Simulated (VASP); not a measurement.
Wanted: the native input for a VASP 6.6.1 run.

```
Task                   : single point
Functional             : PBE
Potentials or basis    : VASP PAW PBE potentials, release 64 (Cd, S)
Cutoff                 : 520 eV
k mesh                 : 12 × 12 × 4
Occupations            : fermi-dirac, width 0.02 eV
Spin                   : no spin polarisation
Dipole correction      : no
Further INCAR settings : ALGO = Normal; EDIFF = 1e-07; NBANDS = 26
```

The structure of CdS lies in POSCAR:

```
CdS
1.0
    3.9205556423      0.0000000000      0.0000000000
   -1.9602778211      3.3953007832      0.0000000000
    0.0000000000      0.0000000000      6.3695222782
Cd S
2 2
Direct
    0.3333333333      0.6666666667     -0.0008316381
    0.6666666667      0.3333333333      0.4991683619
    0.3333333333      0.6666666667      0.3758316381
    0.6666666667      0.3333333333      0.8758316381
```

This cell differs from its parent crystal: strain -5.9%.

These files were run (other wordings do the same):

INCAR

```
  PREC = Accurate
  ENCUT = 520
  EDIFF = 1E-7
  ISMEAR = -1
  SIGMA = 0.02
  LREAL = F
  LASPH = T
  NELM = 60
  ALGO = Normal
  ISIF = 2
  LWAVE = F
  LCHARG = T
  GGA = PE
  LELF = T
  LVHAR = T
  NBANDS = 26
```

KPOINTS

```
regular mesh
0
Gamma
  12 12 4
```

Potentials or basis: VASP PAW PBE potentials, release 64 (Cd, S).

Run with:

```console
$ cat potpaw_PBE.64/Cd/POTCAR potpaw_PBE.64/S/POTCAR > POTCAR
$ mpirun -np 1 vasp_std > vasp.out
```

Results of the run:

```yaml
Pressure: 18.2 GPa
Band_gap_on_the_k_mesh: 1.58 eV
```

Caveat: the cell differs from its parent crystal (strain -5.9%); the cell stands under pressure.

Run time: 3.6 min on 1 thread of Oxide Virtual Turin-like Processor (shared host), peak memory 0.23 GiB.
